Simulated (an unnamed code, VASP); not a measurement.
## ZrS2: VASP beside the unnamed code

```
Zr S
1.0
     3.71114    0.00000    0.00000
    -1.85557    3.21394    0.00000
     0.00000    0.00000    5.91542
Zr S
1 2
Direct
  0.00000 0.00000 0.00000
  0.33333 0.66667 0.24133
  0.66667 0.33333 0.75867
```

Change from the starting cell: hydrostatic strain +1.0%.

Alike in both runs: task single point; functional r2SCAN; k mesh 12 × 12 × 4; occupations fermi-dirac, width 0.02 eV; non-collinear spin, spin-orbit coupling.

|  | VASP | unnamed code |
| --- | --- | --- |
| version | VASP 6.6.1 | unnamed code |
| potentials or method | VASP PAW PBE potentials, release 64 (Zr_sv, S) | plane waves, PAW |
| plane-wave cutoff (eV) | 550 | 500 |
| valence electrons in the cell | 24 | 24 |

```csv
,VASP,unnamed code,unnamed code less VASP
pressure (GPa),-0.5,-0.4,+0.03
"traceless stress, the component that is largest in VASP (GPa)",0.88,0.86,-0.018
rms of the force components (eV/Å),0.017,0.018,+0.0012
```

VASP's potentials were made for PBE, not for r2SCAN. Atom by atom the forces differ by 0.001 eV/Å (rms over components).

How long it took:

|  | VASP | unnamed code |
| --- | --- | --- |
| wall time | not given | 38 s |
| run on | 1 core | 2 threads |
| processor | virtual AMD Turin | AMD EPYC 7R13 (Zen 3) |
| GPUs | none | 1 NVIDIA H100 GPU |
| launch command | `mpirun -np 1 vasp_ncl > vasp.out` | not recorded |

Each time is that of a single run on a shared host, so it is rough. A time includes anything else that the run computed. The unnamed code was a development build.
